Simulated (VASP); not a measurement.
System: OC, in a box.

```
O C
1.0
    12.00000    0.00000    0.00000
     0.00000   12.50000    0.00000
     0.00000    0.00000   13.00000
O C
1 1
Cartesian
  6.0000 6.2500 7.0676
  6.0000 6.2500 5.9324
```

Base run:

| Quantity | Value |
| --- | --- |
| Program | VASP 6.6.1 |
| Functional | RPBE |
| Potentials or basis | VASP PAW PBE potentials, release 64 (O, C) |
| Cutoff | 520 eV |
| k mesh | 1 × 1 × 1 |
| Occupations | gaussian, width 0.01 eV |
| Spin | no spin polarisation |

Its results: gap between the frontier levels 7.03 eV; largest force 1.482 eV/Å.

Problem. The run is repeated on the same cell with these changes: functional from RPBE to PBE. What comes out?

Solution. Gap between the frontier levels 6.97 eV; largest force 0.942 eV/Å.

Caveats: the PAW data sets were made with another functional, which shifts forces and pressure a little (at least some runs).

Wall times with 2 atoms in the input: PBE single point, 2.3 min; RPBE single point, 2.6 min. They ran on one MPI rank of Intel Xeon 6975P-C (Granite Rapids). Launch command: `mpirun -np 1 vasp_gam > vasp.out`. This isn't a like-for-like benchmark. The hosts were shared, so the times are rough.
